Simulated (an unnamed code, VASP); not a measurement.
# BaTiO3 in VASP and in the unnamed code

```
CELL_PARAMETERS angstrom
2.88391 1.66503 2.31839
-2.88391 1.66503 2.31839
0.00000 -3.33006 2.31839
ATOMIC_POSITIONS crystal
Ba 0.00000 0.00000 0.00000
Ti 0.48450 0.48450 0.48450
O 0.50860 0.01750 0.50860
O 0.01750 0.50860 0.50860
O 0.50860 0.50860 0.01750
```

Alike in both runs: functional PBEsol; k mesh 6 × 6 × 6; occupations fermi-dirac, width 0.05 eV; no spin polarisation.

|  | VASP | unnamed code |
| --- | --- | --- |
| version | VASP 6.6.1 | unnamed code |
| potentials or method | VASP PAW PBE potentials, release 64 (Ba_sv, Ti_sv, O_h) | unnamed-code PAW |
| plane-wave cutoff (eV) | 1340 | 420 |
| valence electrons in the cell | 40 | 40 |
| task | single point | band structure |

|  | VASP | unnamed code | unnamed code less VASP |
| --- | --- | --- | --- |
| gap on the k mesh at the Fermi level (eV) | 2.23 | 2.27 | +0.043 |
| least direct gap on the mesh (eV) | 2.70 | 2.72 | +0.012 |
| pressure (GPa) | -6.0 | -7.4 | -1.44 |
| traceless stress, the component that is largest in VASP (GPa) | 3.02 | 2.98 | -0.043 |
| rms of the force components (eV/Å) | 0.129 | 0.141 | +0.0124 |

VASP's potentials were made for PBE, not for PBEsol. Atom by atom the forces differ by 0.013 eV/Å (rms over components).

Spin-orbit coupling is off throughout.

Run times:

- unnamed code: 32 s of wall time on 1 thread of an Intel Xeon at 2.3 GHz, started by `dft run input.yaml --threads 1 --pin off --max-ram 3584MiB --backend cpu --events-out ev --progress --plain --runs-dir out`.

Each time is that of a single run on a host shared with other jobs, which can slow it. A time includes anything else that the run computed. The unnamed code was a development build.
